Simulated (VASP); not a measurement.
# Tm2GeF2 (I4/mmm) in VASP: single point with PBE

Aim: the single point of Tm2GeF2 with PBE.

All numbers are computed with VASP 6.6.1; they aren't measurements. Logs are shortened: lines on timing, memory, paths and dates and some standing lists are left out, and cuts for length are marked.

## 1. The cell of the first run

Symmetry: I4/mmm, No. 139, tetragonal system. The conventional cell has a = 3.643 Å, b = 3.643 Å, c = 12.518 Å, α = 90.00°, β = 90.00°, γ = 90.00°. Within 3.1 Å of Tm (site symmetry 4mm) lie 4 F at 2.37 Å and 4 Ge at 3.04 Å. Ge (site symmetry 4/mmm) has 8 Tm at 3.04 Å and 8 F at 3.62 Å and 4 Ge at 3.64 Å within 4.0 Å. Within 3.1 Å of F (site symmetry -4m2) lie 4 Tm at 2.37 Å and 4 F at 2.58 Å.

## 2. Single point, PBE

Contents of INCAR:

```
SYSTEM = Tm2GeF2
PREC = Accurate
ENCUT = 600
EDIFF = 1E-6
ISMEAR = 0
SIGMA = 0.2
LREAL = .FALSE.
LASPH = .TRUE.
NELM = 200
ALGO = Normal
ISIF = 2
LWAVE = .FALSE.
LCHARG = .TRUE.
GGA = PE
LELF = .TRUE.
LVHAR = .TRUE.
NBANDS = 57
GGA_COMPAT = .FALSE.
LMAXMIX = 6
```

Contents of KPOINTS:

```
regular mesh
0
G
  4 4 4
  0 0 0
```

Contents of POSCAR:

```
Tm2GeF2
1.0
   -3.6432177628      3.6432177628      0.0000000000
    3.6432177628      3.6432177628      0.0000000000
    1.8216088814     -1.8216088814     -6.2588459573
Tm Ge F
4 2 4
Direct
    0.3710809612      0.0000000000      0.7421619224
    0.8710809612      0.5000000000      0.7421619224
    0.6289190388      0.0000000000      0.2578380776
    0.1289190388      0.5000000000      0.2578380776
    1.0000000000      0.0000000000      1.0000000000
    0.5000000000      0.5000000000      1.0000000000
    0.0000000000      0.2500000000      0.5000000000
    0.5000000000      0.7500000000      0.5000000000
    0.5000000000      0.2500000000      0.5000000000
    1.0000000000      0.7500000000      0.5000000000
```

Potentials or basis: VASP PAW PBE potentials, release 64 (Tm_3, Ge_d, F), 4f in core.

Started as:

```sh
cat potpaw_PBE.64/Tm_3/POTCAR potpaw_PBE.64/Ge_d/POTCAR potpaw_PBE.64/F/POTCAR > POTCAR
mpirun -np 1 vasp_std > vasp.out
```

OUTCAR:

```text
SYSTEM = Tm2GeF2
   PREC = Accurate
   ENCUT = 600
   EDIFF = 1E-6
   ISMEAR = 0
   LREAL = .FALSE.
   LASPH = .TRUE.
   NELM = 200
   ISIF = 2
   GGA = PE

 ion  position               nearest neighbor table
   1  0.371  0.000  0.742-   7 2.37  10 2.37   9 2.37   8 2.37   5 3.04   6 3.04   5 3.04   6 3.04
                             3 3.23   2 3.64   2 3.64   2 3.64   2 3.64
   2  0.871  0.500  0.742-   8 2.37   9 2.37   7 2.37  10 2.37   5 3.04   6 3.04   6 3.04   5 3.04
                             4 3.23   1 3.64   1 3.64   1 3.64   1 3.64
   3  0.629  0.000  0.258-   7 2.37  10 2.37   9 2.37   8 2.37   5 3.04   6 3.04   6 3.04   5 3.04
                             1 3.23   4 3.64   4 3.64   4 3.64   4 3.64
   4  0.129  0.500  0.258-   8 2.37   9 2.37   7 2.37  10 2.37   5 3.04   6 3.04   5 3.04   6 3.04
                             2 3.23   3 3.64   3 3.64   3 3.64   3 3.64
   5  0.000  0.000  0.000-   3 3.04   1 3.04   2 3.04   3 3.04   4 3.04   2 3.04   4 3.04   1 3.04

   6  0.500  0.500  0.000-   4 3.04   1 3.04   2 3.04   3 3.04   4 3.04   1 3.04   3 3.04   2 3.04

   7  0.000  0.250  0.500-   1 2.37   3 2.37   2 2.37   4 2.37
   8  0.500  0.750  0.500-   2 2.37   4 2.37   3 2.37   1 2.37
   9  0.500  0.250  0.500-   2 2.37   4 2.37   3 2.37   1 2.37
  10  0.000  0.750  0.500-   1 2.37   3 2.37   2 2.37   4 2.37

  LATTYP: Found a base centered orthorhombic cell.
 ALAT       =     5.1522879708
 B/A-ratio  =     2.4295404266
 C/A-ratio  =     1.0000000000

  Lattice vectors:

 A1 = (   1.8216088814,  -1.8216088814,   6.2588459573)
 A2 = (   1.8216088814,  -1.8216088814,  -6.2588459573)
 A3 = (   3.6432177628,   3.6432177628,   0.0000000000)

Analysis of symmetry for initial positions (statically):
=====================================================================
 Subroutine PRICEL returns following result:

  LATTYP: Found a body centered tetragonal cell.
 ALAT       =     3.6432177628
 C/A-ratio  =     3.4358890216

  Lattice vectors:

 A1 = (  -1.8216088814,  -1.8216088814,   6.2588459573)
 A2 = (   1.8216088814,   1.8216088814,   6.2588459573)
 A3 = (  -1.8216088814,   1.8216088814,  -6.2588459573)

   2 primitive cells build up your supercell.

 Routine SETGRP: Setting up the symmetry group for a
 base centered orthorhombic supercell.

 Subroutine GETGRP returns: Found  8 space group operations
 (whereof  8 operations were pure point group operations)
 out of a pool of  8 trial point group operations.

The static configuration has the point symmetry D_2h.

Analysis of symmetry for dynamics (positions and initial velocities):
=====================================================================
 Subroutine PRICEL returns following result:

  LATTYP: Found a body centered tetragonal cell.
 ALAT       =     3.6432177628
 C/A-ratio  =     3.4358890216

  Lattice vectors:

 A1 = (  -1.8216088814,  -1.8216088814,   6.2588459573)
 A2 = (   1.8216088814,   1.8216088814,   6.2588459573)
 A3 = (  -1.8216088814,   1.8216088814,  -6.2588459573)

   2 primitive cells build up your supercell.

 Routine SETGRP: Setting up the symmetry group for a
 base centered orthorhombic supercell.

 Subroutine GETGRP returns: Found  8 space group operations
 (whereof  8 operations were pure point group operations)
 out of a pool of  8 trial point group operations.

The dynamic configuration has the point symmetry D_2h.

 Subroutine INISYM returns: Found  8 space group operations
 (whereof  8 operations are pure point group operations),
 and found     2 'primitive' translations

----------------------------------------------------------------------------------------

                                     Primitive cell

  volume of cell :      83.0739

  direct lattice vectors                    reciprocal lattice vectors
    -1.821608881 -1.821608881  6.258845957    -0.274482632  0.000000000  0.079886932
     1.821608881  1.821608881  6.258845957     0.000000000  0.274482632  0.079886932
    -1.821608881  1.821608881 -6.258845957    -0.274482632  0.274482632 -0.000000000

  length of vectors
     6.768284166  6.768284166  6.768284166     0.285871714  0.285871714  0.388177061

  position of ions in fractional coordinates (direct lattice)
     0.628919039  0.628919039  0.000000000
     0.371080961  0.371080961  0.000000000
     0.000000000  0.000000000  0.000000000
     0.250000000  0.750000000  0.500000000
     0.750000000  0.250000000  0.500000000

  ion indices of the primitive-cell ions
   primitive index   ion index
                 1           1
                 2           3
                 3           5
                 4           8
                 5           9

----------------------------------------------------------------------------------------

 KPOINTS: regular mesh

Automatic generation of k-mesh.
 Grid dimensions read from file:
 generate k-points for:    4    4    4

 Generating k-lattice:

  Cartesian coordinates                     Fractional coordinates (reciprocal lattice)
    -0.034310329  0.034310329 -0.019971733     0.250000000  0.000000000  0.000000000
     0.034310329  0.034310329  0.000000000     0.000000000  0.250000000  0.000000000
     0.000000000  0.000000000 -0.039943466     0.000000000  0.000000000  0.250000000

  Length of vectors
     0.052471587  0.048522133  0.039943466

  Shift w.r.t. Gamma in fractional coordinates (k-lattice)
     0.000000000  0.000000000  0.000000000

 Subroutine IBZKPT returns following result:
 ===========================================

 Found     21 irreducible k-points:

 Following reciprocal coordinates:
            Coordinates               Weight
  0.000000  0.000000  0.000000      1.000000
  0.250000  0.000000  0.000000      4.000000
  0.500000  0.000000  0.000000      2.000000
  0.000000  0.250000  0.000000      2.000000
  0.250000  0.250000  0.000000      8.000000
  0.500000  0.250000  0.000000      4.000000
[... 13 lines left out ...]
  0.000000  0.250000  0.500000      2.000000
  0.000000  0.500000  0.500000      1.000000
   k-points           NKPTS =     21   k-points in BZ     NKDIM =     21   number of bands    NBANDS=     57
   number of dos      NEDOS =    301   number of ions     NIONS =     10
   total plane-waves  NPLWV =  95256
   dimension x,y,z NGX =    42 NGY =   42 NGZ =   54
   dimension x,y,z NGXF=    84 NGYF=   84 NGZF=  108
   ions per type =               4   2   4
   NGX,Y,Z   is equivalent  to a cutoff of  13.55, 13.55, 13.26 a.u.
   NGXF,Y,Z  is equivalent  to a cutoff of  27.10, 27.10, 26.53 a.u.
 SYSTEM =  Tm2GeF2
   PREC   = accura    normal or accurate (medium, high low for compatibility)
   ISTART =      0    job   : 0-new  1-cont  2-samecut
   ICHARG =      2    charge: 1-file 2-atom 10-const
   ISPIN  =      1    spin polarized calculation?
   LNONCOLLINEAR =      F non collinear calculations
   LSORBIT =      F    spin-orbit coupling
   LASPH  =      T    aspherical Exc in radial PAW
   ENCUT  =  600.0 eV  44.10 Ry    6.64 a.u.  10.29 10.29 13.52*2*pi/ulx,y,z
   NELM   =    200;   NELMIN=  2; NELMDL= -5     # of ELM steps
   EDIFF  = 0.1E-05   stopping-criterion for ELM
   LREAL  =      F    real-space projection
   EDIFFG = 0.1E-04   stopping-criterion for IOM
   NSW    =      0    number of steps for IOM
   IBRION =     -1    ionic relax: 0-MD 1-quasi-New 2-CG
   NFREE  =      0    steps in history (QN), initial steepest desc. (CG)
   ISIF   =      2    stress and relaxation
   ISYM   =      2    0-nonsym 1-usesym 2-fastsym
   POTIM  = 0.5000    time-step for ionic-motion
   TEBEG  =    0.0;   TEEND  =   0.0 temperature during run
   PSTRESS=    0.0 pullay stress
   NELECT =      92.0000    total number of electrons
   NUPDOWN=      -1.0000    fix difference up-down
   EMIN   =  10.00;   EMAX   =-10.00  energy-range for DOS
   EFERMI =   0.00;   METHOD = LEGACY
   ISMEAR =     0;   SIGMA  =   0.20  broadening in eV -4-tet -1-fermi 0-gaus
   EFERMI_NEDOS =   21; number of points for ismear=-14 and -15
   IALGO  =     38    algorithm
   IMIX   =      4    mixing-type and parameters
     AMIX     =   0.40;   BMIX     =  1.00
     AMIX_MAG =   1.60;   BMIX_MAG =  1.00
  volume/ion in A,a.u.               =      16.61       112.12
  Fermi-wavevector in a.u.,A,eV,Ry     =   1.344330  2.540416 24.588769  1.807224
  Thomas-Fermi vector in A             =   2.472332
   LORBIT       =      0    0 simple, 1 ext, 2 COOP (PROOUT), +10 PAW based schemes
   GGA     = PE    functional components
   LHFCALC =     F    Hartree Fock is set to
   AEXX    =    0.0000 exact exchange contribution
   IVDW    =     0    specifies the selected vdW correction
   LEPSILON=     F    determine dielectric tensor
   LRPA    =     F    only Hartree local field effects (RPA)
 non-spin polarized calculation
 Gauss-broadening in eV      SIGMA  =   0.20
  energy-cutoff  :      600.00
  volume of cell :      166.15
 maximum number of plane-waves:      5574
 NGX is ok and might be reduce to    42
   NGX = 21   NGY = 21   NGZ = 27

 number of electron      92.0000014 magnetization

 Free energy of the ion-electron system (eV)
  ---------------------------------------------------
  ext. energy  EPLUGINS =         0.00000000
  ---------------------------------------------------
  free energy    TOTEN  =       -58.61592378 eV

  energy without entropy =      -58.51220520  energy(sigma->0) =      -58.56406449

 E-fermi :   5.6013     XC(G=0): -10.8586

 val. band max:        5.5829979135   @ k =   0.0000   0.0000   0.0000
 cond. band min:       5.6037923921   @ k =   0.0000   0.0000   0.2500
 fundamental gap:      0.0207944786
 Fermi energy:         5.6013211264

 k-point     1 :       0.0000    0.0000    0.0000
  band No.  band energies     occupation
      1     -22.6752      2.00000
      2     -22.2436      2.00000
      3     -22.2295      2.00000
      4     -21.2480      2.00000
      5     -21.1610      2.00000
      6     -21.1275      2.00000
[... 1249 lines left out ...]
     56       8.1409      0.00000
     57       8.7462      0.00000

------------------------ aborting loop because EDIFF is reached ----------------------------------------

  FORCE on cell =-STRESS in cart. coord.  units (eV):
  Direction    XX          YY          ZZ          XY          YZ          ZX
  --------------------------------------------------------------------------------------
  -------------------------------------------------------------------------------------
  Total        0.5010017      0.5010017      0.5910889      0.0004375      0.0000000     -0.0000000
  in kB        4.8312025      4.8312025      5.6999214      0.0042188      0.0000000     -0.0000000
  external PRESSURE =       5.1207755 kB  Pullay stress =       0.0000000 kB

 VOLUME and BASIS-vectors are now :
 -----------------------------------------------------------------------------
  energy-cutoff  :      600.00
  volume of cell :      166.15
      direct lattice vectors                 reciprocal lattice vectors
    -3.643217763  3.643217763  0.000000000    -0.137241316  0.137241316 -0.079886932
     3.643217763  3.643217763  0.000000000     0.137241316  0.137241316  0.000000000
     1.821608881 -1.821608881 -6.258845957     0.000000000  0.000000000 -0.159773864

 POSITION                                       TOTAL-FORCE (eV/Angst)
 -----------------------------------------------------------------------------------
      0.00000      0.00000     -4.64508        -0.000000      0.000000      0.054998
      0.00000      3.64322     -4.64508        -0.000000      0.000000      0.054998
     -1.82161      1.82161     -1.61377         0.000000     -0.000000     -0.054998
      1.82161      1.82161     -1.61377         0.000000     -0.000000     -0.054998
      0.00000      0.00000      0.00000        -0.000000      0.000000     -0.000000
      0.00000      3.64322      0.00000        -0.000000      0.000000     -0.000000
      1.82161      0.00000     -3.12942         0.000000      0.000000      0.000000
      1.82161      3.64322     -3.12942        -0.000000     -0.000000      0.000000
      0.00000      1.82161     -3.12942        -0.000000      0.000000      0.000000
      3.64322      1.82161     -3.12942        -0.000000      0.000000      0.000000
 -----------------------------------------------------------------------------------
    total drift:                               -0.000000      0.000000      0.000000

  FREE ENERGIE OF THE ION-ELECTRON SYSTEM (eV)
  ---------------------------------------------------
  free  energy   TOTEN  =       -58.6159237775 eV

  energy  without entropy=      -58.5122052016  energy(sigma->0) =      -58.56406449
```

It took 2.5 min on 1 thread of AMD EPYC 9R45 (Zen 5), shared host; peak memory 0.37 GiB.

What came out:

```yaml
Free_energy: -58.6159 eV
Pressure: 0.5 GPa
Largest_force: 0.055 eV/Å
Band_gap_on_the_k_mesh: zero (bands 46 and 47 overlap by 0.06 eV)
```

Forces in eV/Å, atoms in the order of the input:
```
Tm   0.000  0.000  0.055
Tm   0.000  0.000  0.055
Tm   0.000  0.000 -0.055
Tm   0.000  0.000 -0.055
Ge   0.000  0.000  0.000
Ge   0.000  0.000  0.000
F    0.000  0.000  0.000
F    0.000  0.000  0.000
F    0.000  0.000  0.000
F    0.000  0.000  0.000
```

Stress tensor (GPa, compression positive):
```
0.48 0.00 0.00
0.00 0.48 0.00
0.00 0.00 0.57
```

Caveat: spin-orbit coupling is left out, which moves the levels of the heavy elements; the 4f electrons are frozen in the core, so they carry no moment and show no levels; the run has no spin polarisation. With open d or f shells a metallic result of PBE can be an artefact of self-interaction; +U or a hybrid may open a gap.

The gap in the log of VASP goes by the Fermi energy; the results here count the filled bands.